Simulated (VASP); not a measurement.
Runs of VASP 6.6.1 on BaOs. The structure is that of space group Pm-3m (No. 221), or close to it. The cells are those of the table. 

```tsv
cell	gap on the mesh (eV)	pressure (GPa)
a = 3.848 Å, 2 atoms	none	-2.6
a = 3.658 Å, 2 atoms	none	(a)
a = 3.678 Å, 2 atoms	none	(b)
a = 3.813 Å, 2 atoms	none	-1.5
a = 3.917 Å, 2 atoms	none	-4.3
a = 3.782 Å, 2 atoms	none	-0.5
```

Alike in all rows: task single point; level PBE; potentials or basis VASP PAW PBE potentials, release 64 (Ba_sv, Os); no spin polarisation; k mesh 8 × 8 × 8; cutoff (eV) 600; smearing gaussian 0.05 eV.

Problem. Estimate the missing entries.

Solution. (a) 5.6; (b) 4.5.

Caveats: spin-orbit coupling is left out, which moves the levels of the heavy elements; the cell stands under pressure (at least some runs); the cell stands under tension (at least some runs).

A k mesh can miss the band edges, and the runs leave out spin-orbit coupling on Ba, Os.

A gap of «none» marks levels without a gap at the run's occupations.

Run times: 6 timed runs behind this (PBE single point; inputs of 2 atoms) took 16 to 44 s of wall time each (median 31 s), on one MPI rank of Intel Xeon (Emerald Rapids) or Intel Xeon 8481C. Launch command: `mpirun -np 1 vasp_std > vasp.out`. The hosts were shared with other jobs.
